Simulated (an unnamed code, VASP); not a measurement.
**C: VASP beside the unnamed code**

File POSCAR:

```
C
1.0
    2.5221000000      0.0000000000      0.0000000000
   -1.2610500000      2.1842026709      0.0000000000
    0.0000000000      0.0000000000      8.2371000000
C
8
Direct
    0.6666666667      0.3333333333      0.8437500000
    0.3333333333      0.6666666667      0.3437500000
    0.6666666667      0.3333333333      0.6562500000
    0.3333333333      0.6666666667      0.1562500000
    0.0000000000      0.0000000000      0.9062500000
    0.0000000000      0.0000000000      0.4062500000
    0.0000000000      0.0000000000      0.5937500000
    0.0000000000      0.0000000000      0.0937500000
```

INCAR.step1

```
PREC = Accurate
ENCUT = 520
EDIFF = 1E-5
ISMEAR = -1
SIGMA = 0.05
LREAL = F
LASPH = T
NELM = 60
ALGO = Normal
ISIF = 2
LWAVE = T
LCHARG = F
GGA = PE
NBANDS = 26
KPAR = 2
```

INCAR.step2

```
PREC = Accurate
ENCUT = 520
EDIFF = 1E-6
ISMEAR = -1
SIGMA = 0.05
LREAL = F
LASPH = T
NELM = 60
ALGO = Normal
ISIF = 2
LWAVE = F
LCHARG = F
GGA = PE
LHFCALC = T
HFSCREEN = 0.2079
PRECFOCK = Fast
ISTART = 1
NBANDS = 26
KPAR = 2
```

Contents of KPOINTS:

```
regular mesh
0
Gamma
  8 8 2
```

File input:

```
crystal:
  lattice:
    - [2.5221, 0.0, 0.0]
    - [-1.26105, 2.1842026709, 0.0]
    - [0.0, 0.0, 8.2371]
  atoms:
    - { symbol: C, position: [0.6666666667, 0.3333333333, 0.84375] }
    - { symbol: C, position: [0.3333333333, 0.6666666667, 0.34375] }
    - { symbol: C, position: [0.6666666667, 0.3333333333, 0.65625] }
    - { symbol: C, position: [0.3333333333, 0.6666666667, 0.15625] }
    - { symbol: C, position: [0.0, 0.0, 0.90625] }
    - { symbol: C, position: [0.0, 0.0, 0.40625] }
    - { symbol: C, position: [0.0, 0.0, 0.59375] }
    - { symbol: C, position: [0.0, 0.0, 0.09375] }
hamiltonian:
  xc: hse06
  pseudopotentials: { kind: paw }
kpoints:
  mp_grid: { grid: [8, 8, 2] }
  band_path:
    path:
      - [[0.0, 0.0, 0.0], [0.5, 0.0, 0.0], [0.3333333333, 0.3333333333, 0.0], [0.0, 0.0, 0.0], [0.0, 0.0, 0.5], [0.5, 0.0, 0.5], [0.3333333333, 0.3333333333, 0.5], [0.0, 0.0, 0.5]]
      - [[0.5, 0.0, 0.5], [0.5, 0.0, 0.0]]
      - [[0.3333333333, 0.3333333333, 0.0], [0.3333333333, 0.3333333333, 0.5]]
    npoints: 4
scf:
  occupations: { method: fermi_dirac, width: 0.05 }
  n_extra_bands: 20
output:
  forces: true
  stress: true
  eigenvalues: true
  fatbands: false
  write_density: true
  write_potential: true
  elf: true
  volumetric_format: npy
```

Alike in both runs: functional HSE06; k mesh 8 × 8 × 2; occupations fermi-dirac, width 0.05 eV; no spin polarisation.

|  | VASP | unnamed code |
| --- | --- | --- |
| version | VASP 6.6.1 | unnamed code |
| potentials or method | VASP PAW PBE potentials, release 64 (C) | unnamed-code PAW |
| plane-wave cutoff (eV) | 520 | 420 |
| valence electrons in the cell | 32 | 32 |
| task | single point | band structure |

```csv
,VASP,unnamed code,unnamed code less VASP
gap on the k mesh at the Fermi level (eV),5.59,5.60,+0.009
least direct gap on the mesh (eV),6.53,6.54,+0.009
pressure (GPa),-6.8,-7.7,-0.86
"traceless stress, the component that is largest in VASP (GPa)",8.36,8.35,-0.003
rms of the force components (eV/Å),0.191,0.191,-0.0002
```

Atom by atom the forces differ by 0.000 eV/Å (rms over components).

Run times:

|  | VASP | unnamed code |
| --- | --- | --- |
| wall time | not given | 50 s |
| run on | 2 cores (one MPI rank each) | 2 threads |
| processor | Intel Xeon 6975P-C (Granite Rapids) | AMD EPYC 7R13 (Zen 3) |
| GPUs | none | 1 NVIDIA H100 GPU |
| launch command | `mpirun -np 2 vasp_std > vasp.out` | not recorded |

Each time is that of a single run on a host shared with other jobs, which can slow it. A run may also have computed things that aren't shown. The unnamed code was a development build. These times show the scale of the cost.
